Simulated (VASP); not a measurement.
# SnSe (I4/mmm) in VASP: relaxation of the atoms with PBE

Aim: the relaxation of the atoms of SnSe with PBE.

Program: VASP 6.6.1. These are calculated values, not measurements. Logs are shortened: lines on timing, memory, paths and dates and some standing lists are left out, and cuts for length are marked.

## Step 1: The cell of the first run

It takes space group I4/mmm (No. 139, tetragonal). Conventional cell: a = 4.257 Å, b = 4.257 Å, c = 5.839 Å, α = 90.00°, β = 90.00°, γ = 90.00°. Sn (site symmetry 4/mmm) has 6 Se at 2.92 to 3.01 Å within 3.8 Å. Within 3.8 Å of Se (site symmetry 4/mmm) lie 6 Sn at 2.92 to 3.01 Å.

## Step 2: Relaxation of the atoms, PBE (z stretched by -3 %)

INCAR

```
ALGO     = Normal         # electronic algorithm
EDIFF    = 1E-7           # SCF threshold, eV
EDIFFG   = -0.02          # ionic threshold
ENCUT    = 450            # plane-wave cutoff, eV
GGA      = PE             # functional
GGA_COMPAT= False        
IBRION   = 2              # ionic algorithm
ISIF     = 2              # what is computed and relaxed
ISMEAR   = -1             # smearing method
LASPH    = True           # aspherical terms in the spheres
LCHARG   = False          # write CHGCAR
LREAL    = False          # projectors in reciprocal space
LWAVE    = False          # write WAVECAR
NELM     = 120            # most SCF steps
NELMIN   = 4            
NSW      = 80             # ionic steps
PREC     = Accurate       # precision mode
SIGMA    = 0.02           # smearing width, eV
```

KPOINTS

```
k-points
0
Gamma
  13 13 13
```

POSCAR

```
SnSe
1.0
    0.0000000000      3.0100000000      2.9197000000
    3.0100000000      0.0000000000      2.9197000000
    3.0100000000      3.0100000000      0.0000000000
Sn Se
1 1
Direct
    0.0000000000      0.0000000000      0.0000000000
    0.5000000000      0.5000000000      0.5000000000
```

Potentials or basis: VASP PAW PBE potentials, release 64 (Sn_d, Se).

Launch:

```bash
> cat potpaw_PBE.64/Sn_d/POTCAR potpaw_PBE.64/Se/POTCAR > POTCAR
> mpirun -np 1 vasp_std > vasp.out
```

OUTCAR:

```text
EDIFF = 1E-7
   EDIFFG = -0.02
   ENCUT = 450
   GGA = PE
   IBRION = 2
   ISIF = 2
   ISMEAR = -1
   LASPH = True
   LREAL = False
   NELM = 120
   NELMIN = 4
   NSW = 80
   PREC = Accurate

 ion  position               nearest neighbor table
   1  0.000  0.000  0.000-   2 2.92   2 2.92   2 3.01   2 3.01   2 3.01   2 3.01
   2  0.500  0.500  0.500-   1 2.92   1 2.92   1 3.01   1 3.01   1 3.01   1 3.01

  LATTYP: Found a body centered tetragonal cell.
 ALAT       =     4.2567828227
 C/A-ratio  =     1.3717871555

  Lattice vectors:

 A1 = (   0.0000000000,  -3.0100000000,  -2.9197000000)
 A2 = (   0.0000000000,   3.0100000000,  -2.9197000000)
 A3 = (   3.0100000000,   0.0000000000,   2.9197000000)

Analysis of symmetry for initial positions (statically):
=====================================================================
 Subroutine PRICEL returns:
 Original cell was already a primitive cell.

 Routine SETGRP: Setting up the symmetry group for a
 body centered tetragonal supercell.

 Subroutine GETGRP returns: Found 16 space group operations
 (whereof 16 operations were pure point group operations)
 out of a pool of 16 trial point group operations.

The static configuration has the point symmetry D_4h.

Analysis of symmetry for dynamics (positions and initial velocities):
=====================================================================
 Subroutine PRICEL returns:
 Original cell was already a primitive cell.

 Routine SETGRP: Setting up the symmetry group for a
 body centered tetragonal supercell.

 Subroutine GETGRP returns: Found 16 space group operations
 (whereof 16 operations were pure point group operations)
 out of a pool of 16 trial point group operations.

The dynamic configuration has the point symmetry D_4h.

 Subroutine INISYM returns: Found 16 space group operations
 (whereof 16 operations are pure point group operations),
 and found     1 'primitive' translations

----------------------------------------------------------------------------------------

                                     Primitive cell

  volume of cell :      52.9055

  direct lattice vectors                    reciprocal lattice vectors
     0.000000000  3.010000000  2.919700000    -0.166112957  0.166112957  0.171250471
     3.010000000  0.000000000  2.919700000     0.166112957 -0.166112957  0.171250471
     3.010000000  3.010000000  0.000000000     0.166112957  0.166112957 -0.171250471

  length of vectors
     4.193417233  4.193417233  4.256782823     0.290712491  0.290712491  0.290712491

  position of ions in fractional coordinates (direct lattice)
     0.000000000  0.000000000  0.000000000
     0.500000000  0.500000000  0.500000000

  ion indices of the primitive-cell ions
   primitive index   ion index
                 1           1
                 2           2

----------------------------------------------------------------------------------------

 KPOINTS: k-points

Automatic generation of k-mesh.
 Grid dimensions read from file:
 generate k-points for:   13   13   13

 Generating k-lattice:

  Cartesian coordinates                     Fractional coordinates (reciprocal lattice)
    -0.012777920  0.012777920  0.013173113     0.076923077 -0.000000000  0.000000000
     0.012777920 -0.012777920  0.013173113    -0.000000000  0.076923077  0.000000000
     0.012777920  0.012777920 -0.013173113     0.000000000  0.000000000  0.076923077

  Length of vectors
     0.022362499  0.022362499  0.022362499

  Shift w.r.t. Gamma in fractional coordinates (k-lattice)
     0.000000000  0.000000000  0.000000000

 Subroutine IBZKPT returns following result:
 ===========================================

 Found    196 irreducible k-points:

 Following reciprocal coordinates:
            Coordinates               Weight
  0.000000  0.000000  0.000000      1.000000
  0.076923  0.000000  0.000000      8.000000
  0.153846 -0.000000  0.000000      8.000000
  0.230769 -0.000000  0.000000      8.000000
  0.307692 -0.000000  0.000000      8.000000
  0.384615 -0.000000  0.000000      8.000000
[... 16 lines left out ...]
  0.384615  0.153846  0.000000      8.000000
  0.461538  0.153846  0.000000      8.000000
 [... further k-points ...]
   k-points           NKPTS =    196   k-points in BZ     NKDIM =    196   number of bands    NBANDS=     14
   number of dos      NEDOS =    301   number of ions     NIONS =      2
   total plane-waves  NPLWV =  27000
   dimension x,y,z NGX =    30 NGY =   30 NGZ =   30
   dimension x,y,z NGXF=    60 NGYF=   60 NGZF=   60
   ions per type =               1   1
   NGX,Y,Z   is equivalent  to a cutoff of  11.89, 11.89, 11.72 a.u.
   NGXF,Y,Z  is equivalent  to a cutoff of  23.79, 23.79, 23.43 a.u.
 SYSTEM =  unknown system
   PREC   = accura    normal or accurate (medium, high low for compatibility)
   ISTART =      0    job   : 0-new  1-cont  2-samecut
   ICHARG =      2    charge: 1-file 2-atom 10-const
   ISPIN  =      1    spin polarized calculation?
   LNONCOLLINEAR =      F non collinear calculations
   LSORBIT =      F    spin-orbit coupling
   LASPH  =      T    aspherical Exc in radial PAW
   ENCUT  =  450.0 eV  33.07 Ry    5.75 a.u.   7.25  7.25  7.36*2*pi/ulx,y,z
   NELM   =    120;   NELMIN=  4; NELMDL= -5     # of ELM steps
   EDIFF  = 0.1E-06   stopping-criterion for ELM
   LREAL  =      F    real-space projection
   EDIFFG = -.2E-01   stopping-criterion for IOM
   NSW    =     80    number of steps for IOM
   IBRION =      2    ionic relax: 0-MD 1-quasi-New 2-CG
   NFREE  =      1    steps in history (QN), initial steepest desc. (CG)
   ISIF   =      2    stress and relaxation
   ISYM   =      2    0-nonsym 1-usesym 2-fastsym
   POTIM  = 0.5000    time-step for ionic-motion
   TEBEG  =    0.0;   TEEND  =   0.0 temperature during run
   PSTRESS=    0.0 pullay stress
   NELECT =      20.0000    total number of electrons
   NUPDOWN=      -1.0000    fix difference up-down
   EMIN   =  10.00;   EMAX   =-10.00  energy-range for DOS
   EFERMI =   0.00;   METHOD = LEGACY
   ISMEAR =    -1;   SIGMA  =   0.02  broadening in eV -4-tet -1-fermi 0-gaus
   EFERMI_NEDOS =   21; number of points for ismear=-14 and -15
   IALGO  =     38    algorithm
   IMIX   =      4    mixing-type and parameters
     AMIX     =   0.40;   BMIX     =  1.00
     AMIX_MAG =   1.60;   BMIX_MAG =  1.00
  volume/ion in A,a.u.               =      26.45       178.51
  Fermi-wavevector in a.u.,A,eV,Ry     =   1.183726  2.236917 19.064573  1.401207
  Thomas-Fermi vector in A             =   2.319954
   LORBIT       =      0    0 simple, 1 ext, 2 COOP (PROOUT), +10 PAW based schemes
   GGA     = PE    functional components
   LHFCALC =     F    Hartree Fock is set to
   AEXX    =    0.0000 exact exchange contribution
   IVDW    =     0    specifies the selected vdW correction
   LEPSILON=     F    determine dielectric tensor
   LRPA    =     F    only Hartree local field effects (RPA)
 conjugate gradient relaxation of ions
 non-spin polarized calculation
  energy-cutoff  :      450.00
  volume of cell :       52.91
 maximum number of plane-waves:      1174
 NGX is ok and might be reduce to    30

 number of electron      20.0000001 magnetization

 Free energy of the ion-electron system (eV)
  ---------------------------------------------------
  ext. energy  EPLUGINS =         0.00000000
  ---------------------------------------------------
  free energy    TOTEN  =        -8.17638218 eV

  energy without entropy =       -8.17637536  energy(sigma->0) =       -8.17637877

 E-fermi :   6.1540     XC(G=0):  -9.7349

 val. band max:        6.0249862000   @ k =  -0.3846   0.0000   0.0769
 cond. band min:       6.2712460772   @ k =  -0.3846   0.0769   0.0000
 fundamental gap:      0.2462598772
 Fermi energy:         6.1539507882

 k-point     1 :       0.0000    0.0000    0.0000
  band No.  band energies     occupation
      1     -15.6729      2.00000
      2     -15.6728      2.00000
      3     -15.6638      2.00000
      4     -15.6638      2.00000
      5     -15.6597      2.00000
      6      -8.1453      2.00000
      7       0.9758      2.00000
      8       3.4504      2.00000
      9       3.7568      2.00000
     10       3.7568      2.00000
     11      10.1200      0.00000
     12      10.1200      0.00000
     13      10.8848      0.00000
     14      11.6903      0.00000

 k-point     2 :       0.0769    0.0000    0.0000
  band No.  band energies     occupation
      1     -15.6730      2.00000
      2     -15.6726      2.00000
      3     -15.6635      2.00000
      4     -15.6632      2.00000
      5     -15.6600      2.00000
      6      -8.1009      2.00000
      7       0.6926      2.00000
      8       3.5274      2.00000
      9       3.7575      2.00000
     10       3.9263      2.00000
     11       9.7411      0.00000
     12       9.7902      0.00000
     13      10.4678      0.00000
     14      11.7577      0.00000

 k-point     3 :       0.1538   -0.0000    0.0000
  band No.  band energies     occupation
      1     -15.6738      2.00000
      2     -15.6718      2.00000
      3     -15.6631      2.00000
      4     -15.6611      2.00000
      5     -15.6602      2.00000
      6      -7.9721      2.00000
      7       0.0549      2.00000
      8       3.6052      2.00000
      9       3.7626      2.00000
     10       4.3776      2.00000
     11       8.9780      0.00000
     12       9.1113      0.00000
     13       9.6832      0.00000
     14      11.7912      0.00000

 k-point     4 :       0.2308   -0.0000    0.0000
  band No.  band energies     occupation
      1     -15.6754      2.00000
      2     -15.6713      2.00000
      3     -15.6639      2.00000
      4     -15.6586      2.00000
      5     -15.6578      2.00000
      6      -7.7739      2.00000
      7      -0.6802      2.00000
      8       3.6823      2.00000
      9       3.7787      2.00000
     10       4.8679      2.00000
     11       8.2014      0.00000
     12       8.4032      0.00000
     13       8.8771      0.00000
     14      11.9946      0.00000

 k-point     5 :       0.3077   -0.0000    0.0000
  band No.  band energies     occupation
      1     -15.6772      2.00000
      2     -15.6715      2.00000
      3     -15.6648      2.00000
      4     -15.6561      2.00000
      5     -15.6542      2.00000
      6      -7.5359      2.00000
      7      -1.3744      2.00000
      8       3.7735      2.00000
      9       3.8090      2.00000
     10       5.2865      2.00000
     11       7.5359      0.00000
[... 276 lines left out ...]
 k-point    22 :       0.3077    0.1538    0.0000
  band No.  band energies     occupation
      1     -15.6749      2.00000
      2     -15.6714      2.00000
      3     -15.6704      2.00000
      4     -15.6549      2.00000
      5     -15.6532      2.00000
      6      -7.5388      2.00000
      7      -1.0161      2.00000
      8       3.1017      2.00000
      9       3.1715      2.00000
     10       5.0863      2.00000
     11       7.5212      0.00000
     12       9.3144      0.00000
     13       9.3401      0.00000
     14      10.8433      0.00000

 k-point    23 :       0.3846    0.1538    0.0000
  band No.  band energies     occupation
      1     -15.6755      2.00000
      2     -15.6731      2.00000
      3     -15.6706      2.00000
      4     -15.6532      2.00000
      5     -15.6501      2.00000
      6      -7.3131      2.00000
      7      -1.5199      2.00000
      8       3.0887      2.00000
      9       3.1136      2.00000
     10       4.7790      2.00000
     11       7.6062      0.00000
     12       8.7913      0.00000
     13       9.1379      0.00000
     14      11.3207      0.00000

 k-point    24 :       0.4615    0.1538    0.0000
  band No.  band energies     occupation
      1     -15.6766      2.00000
      2     -15.6749      2.00000
      3     -15.6688      2.00000
      4     -15.6525      2.00000
      5     -15.6484      2.00000
      6      -7.1275      2.00000
      7      -1.8935      2.00000
      8       2.8927      2.00000
      9       3.2162      2.00000
     10       4.6834      2.00000
     11       7.4894      0.00000
     12       8.2819      0.00000
     13       9.2493      0.00000
     14      12.0709      0.00000

 [... further k-points ...]

------------------------ aborting loop because EDIFF is reached ----------------------------------------

  FORCE on cell =-STRESS in cart. coord.  units (eV):
  Direction    XX          YY          ZZ          XY          YZ          ZX
  --------------------------------------------------------------------------------------
  -------------------------------------------------------------------------------------
  Total        0.4846919      0.4846919      1.9648724      0.0000000      0.0000000      0.0000000
  in kB       14.6782798     14.6782798     59.5036638      0.0000000      0.0000000      0.0000000
  external PRESSURE =      29.6200745 kB  Pullay stress =       0.0000000 kB

 VOLUME and BASIS-vectors are now :
 -----------------------------------------------------------------------------
  energy-cutoff  :      450.00
  volume of cell :       52.91
      direct lattice vectors                 reciprocal lattice vectors
     0.000000000  3.010000000  2.919700000    -0.166112957  0.166112957  0.171250471
     3.010000000  0.000000000  2.919700000     0.166112957 -0.166112957  0.171250471
     3.010000000  3.010000000  0.000000000     0.166112957  0.166112957 -0.171250471

 POSITION                                       TOTAL-FORCE (eV/Angst)
 -----------------------------------------------------------------------------------
      0.00000      0.00000      0.00000         0.000000      0.000000      0.000000
      3.01000      3.01000      2.91970         0.000000     -0.000000      0.000000
 -----------------------------------------------------------------------------------
    total drift:                               -0.000000      0.000000      0.000000

  FREE ENERGIE OF THE ION-ELECTRON SYSTEM (eV)
  ---------------------------------------------------
  free  energy   TOTEN  =        -8.1763821760 eV

  energy  without entropy=       -8.1763753631  energy(sigma->0) =       -8.17637877

 reached required accuracy - stopping structural energy minimisation
```

Wall time 95 s (1 thread of Oxide Virtual Turin-like, shared host); peak memory 0.23 GiB.

Results:

| Property | Result |
| --- | --- |
| Free energy | -8.1764 eV |
| Pressure after relaxing | 3.0 GPa |
| Band gap on the k mesh | 0.25 eV (least direct gap 0.35 eV) |

Stress tensor (GPa, compression positive):
```
1.47 0.00 0.00
0.00 1.47 0.00
0.00 0.00 5.95
```

Final structure:
```
Sn Se
1.0
     0.00000    3.01000    2.91970
     3.01000    0.00000    2.91970
     3.01000    3.01000    0.00000
Sn Se
1 1
Cartesian
  0.0000 0.0000 0.0000
  3.0100 3.0100 2.9197
```

Caveat: the cell differs from its parent crystal (z stretched by -3 %); semilocal functionals underestimate gaps, and a narrow one can read as zero; spin-orbit coupling is left out, which moves the levels of the heavy elements. A k mesh can miss the band edges.
